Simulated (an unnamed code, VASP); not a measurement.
# One calculation of Cr2W, two programs

```
Cr W
1.0
     0.00000    3.40224    3.40224
     3.40224    0.00000    3.40224
     3.40224    3.40224    0.00000
Cr W
4 2
Direct
  0.62500 0.62500 0.62500
  0.12500 0.62500 0.62500
  0.62500 0.62500 0.12500
  0.62500 0.12500 0.62500
  0.00000 0.00000 0.00000
  0.25000 0.25000 0.25000
```

Alike in both runs: functional PBE; k mesh 10 × 10 × 10; occupations gaussian, width 0.1 eV; no spin polarisation.

The unnamed code relaxed the structure, and its values are those at the end. VASP's run is a single point on that final structure, the one shown.

|  | VASP | unnamed code |
| --- | --- | --- |
| version | VASP 6.6.1 | unnamed code |
| potentials or method | VASP PAW PBE potentials, release 64 (Cr_pv, W_sv) | scalar-relativistic, plane waves, PAW |
| plane-wave cutoff (eV) | 520 | 420 |
| valence electrons in the cell | 76 | 84 |

|  | VASP | unnamed code | unnamed code less VASP |
| --- | --- | --- | --- |
| gap on the k mesh at the Fermi level (eV) | none | none | - |
| pressure (GPa) | -0.3 | 0.0 | +0.25 |

A gap of «none» marks a metal or a gap that the smearing closes. VASP's potentials hold 76 valence electrons a cell and the unnamed code's 84, so a difference there can come from the potentials and not from the codes.

Neither program's run includes spin-orbit coupling.

Run times:

- unnamed code: 24 s of wall time on 1 thread of an Intel Xeon 6975P-C (Granite Rapids), started by `dft run input.yaml --threads 1 --pin off --max-ram 2560MiB --backend cpu --events-out ev --progress --plain --runs-dir out`.

Each run was timed once on a host shared with other jobs, which can slow it. The unnamed code's time covers its whole relaxation, of 4 steps. The unnamed code was a development build.
